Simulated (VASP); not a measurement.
# MnO2 (P4_2/mnm) in VASP: single point with LDA+U

Aim: the single point of MnO2 with LDA+U.

Program: VASP 6.6.1. These are calculated values, not measurements. Logs are shortened: lines on timing, memory, paths and dates and some standing lists are left out, and cuts for length are marked.

### 1 The cell of the first run

Symmetry: P4_2/mnm, No. 136, tetragonal system. Conventional cell: a = 4.396 Å, b = 4.396 Å, c = 2.871 Å, α = 90.00°, β = 90.00°, γ = 90.00°. Mn (site symmetry mmm) has 6 O at 1.88 to 1.89 Å within 2.5 Å. Within 2.5 Å of O (site symmetry m2m) lie 3 Mn at 1.88 to 1.89 Å and 1 O at 2.46 Å.

### 2 Single point, LDA+U

File INCAR:

```
SYSTEM = MnO2
PREC     = Accurate       ! precision mode
ENCUT    = 600            ! plane-wave cutoff, eV
EDIFF    = 1E-6           ! SCF threshold, eV
ISMEAR   = 0              ! smearing method
SIGMA    = 0.05           ! smearing width, eV
LREAL    = .FALSE.        ! projectors in reciprocal space
LASPH    = .TRUE.         ! aspherical terms in the spheres
NELM     = 200            ! most SCF steps
ALGO     = Normal         ! electronic algorithm
ISIF     = 2              ! what is computed and relaxed
LWAVE    = .FALSE.        ! write WAVECAR
LCHARG   = .FALSE.        ! write CHGCAR
LMAXMIX  = 4              ! l up to which the mixer works
LDAU     = .TRUE.         ! DFT+U
LDAUTYPE = 2            
LDAUL    = 2 -1           ! shell
LDAUU    = 4 0            ! U, eV
LDAUJ    = 0 0          
LDAUPRINT= 1            
NBANDS   = 36             ! bands
GGA_COMPAT= .FALSE.
```

File KPOINTS:

```
regular mesh
0
G
  4 4 7
  0 0 0
```

File POSCAR:

```
MnO2
1.0
    4.3959987700      0.0000000000      0.0000000000
    0.0000000000      4.3959987700      0.0000000000
    0.0000000000      0.0000000000      2.8709991900
Mn O
2 4
Direct
    0.0000000000      0.0000000000      0.0000000000
    0.5000000000      0.5000000000      0.5000000000
    0.3020000000      0.3020000000      0.0000000000
    0.1980000000      0.8020000000      0.5000000000
    0.6980000000      0.6980000000      0.0000000000
    0.8020000000      0.1980000000      0.5000000000
```

Potentials or basis: VASP PAW LDA potentials, release 64 (Mn_sv, O).

Launch:

```console
$ cat potpaw_LDA.64/Mn_sv/POTCAR potpaw_LDA.64/O/POTCAR > POTCAR
$ mpirun -np 1 vasp_std > vasp.out
```

OUTCAR:

```text
SYSTEM = MnO2
   PREC = Accurate
   ENCUT = 600
   EDIFF = 1E-6
   ISMEAR = 0
   LREAL = .FALSE.
   LASPH = .TRUE.
   NELM = 200
   ISIF = 2

 ion  position               nearest neighbor table
   1  0.000  0.000  0.000-   3 1.88   5 1.88   4 1.89   6 1.89   4 1.89   6 1.89
   2  0.500  0.500  0.500-   4 1.88   6 1.88   5 1.89   3 1.89   3 1.89   5 1.89
   3  0.302  0.302  0.000-   1 1.88   2 1.89   2 1.89
   4  0.198  0.802  0.500-   2 1.88   1 1.89   1 1.89
   5  0.698  0.698  0.000-   1 1.88   2 1.89   2 1.89
   6  0.802  0.198  0.500-   2 1.88   1 1.89   1 1.89

  LATTYP: Found a simple tetragonal cell.
 ALAT       =     4.3959987700
 C/A-ratio  =     0.6530937200

  Lattice vectors:

 A1 = (   4.3959987700,   0.0000000000,   0.0000000000)
 A2 = (   0.0000000000,   4.3959987700,   0.0000000000)
 A3 = (   0.0000000000,   0.0000000000,   2.8709991900)

Analysis of symmetry for initial positions (statically):
=====================================================================
 Subroutine PRICEL returns:
 Original cell was already a primitive cell.

 Routine SETGRP: Setting up the symmetry group for a
 simple tetragonal supercell.

 Subroutine GETGRP returns: Found 16 space group operations
 (whereof  8 operations were pure point group operations)
 out of a pool of 16 trial point group operations.

The static configuration has the point symmetry D_2h.
 The point group associated with its full space group is D_4h.

Analysis of symmetry for dynamics (positions and initial velocities):
=====================================================================
 Subroutine PRICEL returns:
 Original cell was already a primitive cell.

 Routine SETGRP: Setting up the symmetry group for a
 simple tetragonal supercell.

 Subroutine GETGRP returns: Found 16 space group operations
 (whereof  8 operations were pure point group operations)
 out of a pool of 16 trial point group operations.
[... 193 lines left out ...]
 -0.2442  0.0000  0.7254  0.0000  0.0000
  0.0000 -0.0699  0.0000  0.3357  0.0000
 -0.0000  0.0000  0.0000  0.0000  0.3782

spin component  2

  0.4860  0.0000 -0.2442  0.0000 -0.0000
  0.0000  0.3357  0.0000 -0.0699  0.0000
 -0.2442  0.0000  0.7254  0.0000  0.0000
  0.0000 -0.0699  0.0000  0.3357  0.0000
 -0.0000  0.0000  0.0000  0.0000  0.3782

 occupancies and eigenvectors

  o =  0.2659  v =  0.0000 -0.7071  0.0000 -0.7071  0.0000  0.0000  0.0000  0.0000  0.0000  0.0000      0.0000  0.0000  0.0000  0.0000  0.0000  0.0000  0.0000  0.0000  0.0000  0.0000
  o =  0.2659  v =  0.0000  0.0000  0.0000  0.0000  0.0000  0.0000 -0.7071  0.0000 -0.7071  0.0000      0.0000  0.0000  0.0000  0.0000  0.0000  0.0000  0.0000  0.0000  0.0000  0.0000
  o =  0.3338  v =  0.0000  0.0000  0.0000  0.0000  0.0000 -0.8486  0.0000 -0.5291  0.0000 -0.0000      0.0000  0.0000  0.0000  0.0000  0.0000  0.0000  0.0000  0.0000  0.0000  0.0000
  o =  0.3338  v = -0.8486  0.0000 -0.5291  0.0000 -0.0000  0.0000  0.0000  0.0000  0.0000  0.0000      0.0000  0.0000  0.0000  0.0000  0.0000  0.0000  0.0000  0.0000  0.0000  0.0000
  o =  0.3782  v =  0.0000 -0.0000  0.0000  0.0000 -1.0000  0.0000  0.0000  0.0000  0.0000  0.0000      0.0000  0.0000  0.0000  0.0000  0.0000  0.0000  0.0000  0.0000  0.0000  0.0000
  o =  0.3782  v =  0.0000  0.0000  0.0000  0.0000  0.0000  0.0000 -0.0000  0.0000  0.0000 -1.0000      0.0000  0.0000  0.0000  0.0000  0.0000  0.0000  0.0000  0.0000  0.0000  0.0000
  o =  0.4056  v =  0.0000  0.0000  0.0000  0.0000  0.0000  0.0000 -0.7071  0.0000  0.7071  0.0000      0.0000  0.0000  0.0000  0.0000  0.0000  0.0000  0.0000  0.0000  0.0000  0.0000
  o =  0.4056  v =  0.0000 -0.7071  0.0000  0.7071  0.0000  0.0000  0.0000  0.0000  0.0000  0.0000      0.0000  0.0000  0.0000  0.0000  0.0000  0.0000  0.0000  0.0000  0.0000  0.0000
  o =  0.8777  v = -0.5291  0.0000  0.8486  0.0000  0.0000  0.0000  0.0000  0.0000  0.0000  0.0000      0.0000  0.0000  0.0000  0.0000  0.0000  0.0000  0.0000  0.0000  0.0000  0.0000
  o =  0.8777  v =  0.0000  0.0000  0.0000  0.0000  0.0000 -0.5291  0.0000  0.8486  0.0000  0.0000      0.0000  0.0000  0.0000  0.0000  0.0000  0.0000  0.0000  0.0000  0.0000  0.0000

 number of electron      53.9999974 magnetization

 Free energy of the ion-electron system (eV)
  ---------------------------------------------------
  ext. energy  EPLUGINS =         0.00000000
  ---------------------------------------------------
  free energy    TOTEN  =       -43.57865721 eV

  energy without entropy =      -43.56809683  energy(sigma->0) =      -43.57337702

 E-fermi :   6.1842     XC(G=0): -12.6935

 val. band max:        6.1456665607   @ k =   0.5000   0.2500   0.0000
 cond. band min:       6.1945088726   @ k =   0.5000   0.0000   0.2857
 fundamental gap:      0.0488423120
 Fermi energy:         6.1842448497

 k-point     1 :       0.0000    0.0000    0.0000
  band No.  band energies     occupation
      1     -72.8898      2.00000
      2     -72.8864      2.00000
      3     -42.8511      2.00000
      4     -42.8511      2.00000
      5     -41.7302      2.00000
      6     -41.7206      2.00000
[... 925 lines left out ...]
     35      17.7834      0.00000
     36      17.7834      0.00000

------------------------ aborting loop because EDIFF is reached ----------------------------------------

  FORCE on cell =-STRESS in cart. coord.  units (eV):
  Direction    XX          YY          ZZ          XY          YZ          ZX
  --------------------------------------------------------------------------------------
  -------------------------------------------------------------------------------------
  Total       -7.8715579     -7.8715579     -5.6845889     -0.0000000      0.0000000      0.0000000
  in kB     -227.3123752   -227.3123752   -164.1577717     -0.0000000      0.0000000      0.0000000
  external PRESSURE =    -206.2608407 kB  Pullay stress =       0.0000000 kB

 VOLUME and BASIS-vectors are now :
 -----------------------------------------------------------------------------
  energy-cutoff  :      600.00
  volume of cell :       55.48
      direct lattice vectors                 reciprocal lattice vectors
     4.395998770  0.000000000  0.000000000     0.227479590  0.000000000  0.000000000
     0.000000000  4.395998770  0.000000000     0.000000000  0.227479590  0.000000000
     0.000000000  0.000000000  2.870999190     0.000000000  0.000000000  0.348310791

 POSITION                                       TOTAL-FORCE (eV/Angst)
 -----------------------------------------------------------------------------------
      0.00000      0.00000      0.00000         0.000000     -0.000000     -0.000000
      2.19800      2.19800      1.43550         0.000000     -0.000000     -0.000000
      1.32759      1.32759      0.00000        -0.183085     -0.183085      0.000000
      0.87041      3.52559      1.43550         0.183085     -0.183085     -0.000000
      3.06841      3.06841      0.00000         0.183085      0.183085     -0.000000
      3.52559      0.87041      1.43550        -0.183085      0.183085     -0.000000
 -----------------------------------------------------------------------------------
    total drift:                                0.000000      0.000000      0.000000

  FREE ENERGIE OF THE ION-ELECTRON SYSTEM (eV)
  ---------------------------------------------------
  free  energy   TOTEN  =       -43.5786572083 eV

  energy  without entropy=      -43.5680968338  energy(sigma->0) =      -43.57337702
```

Run time: 46 s. Hardware: 1 thread of Intel Xeon Platinum 8488C (Sapphire Rapids), shared host; peak memory 0.17 GiB.

What came out:

```
Free energy            : -43.5787 eV
Pressure               : -20.6 GPa
Largest force          : 0.259 eV/Å
Band gap on the k mesh : zero (bands 27 and 28 overlap by 0.85 eV)
```

Forces on the atoms (eV/Å):
```
Mn   0.000  0.000  0.000
Mn   0.000  0.000  0.000
O   -0.183 -0.183  0.000
O    0.183 -0.183  0.000
O    0.183  0.183  0.000
O   -0.183  0.183  0.000
```

Eigenvalues of the final occupation matrices:
```csv
site,spin,trace,eigenvalues
site 1 d,1,2.26,0.27 0.33 0.38 0.41 0.88
site 1 d,2,2.26,0.27 0.33 0.38 0.41 0.88
site 2 d,1,2.26,0.27 0.33 0.38 0.41 0.88
site 2 d,2,2.26,0.27 0.33 0.38 0.41 0.88
```

Caveat: the cell stands under tension; the run has no spin polarisation; U without spin polarisation on a metal has little footing. Spin polarisation is off, so any magnetic state and its effect on volume and gap are missing.
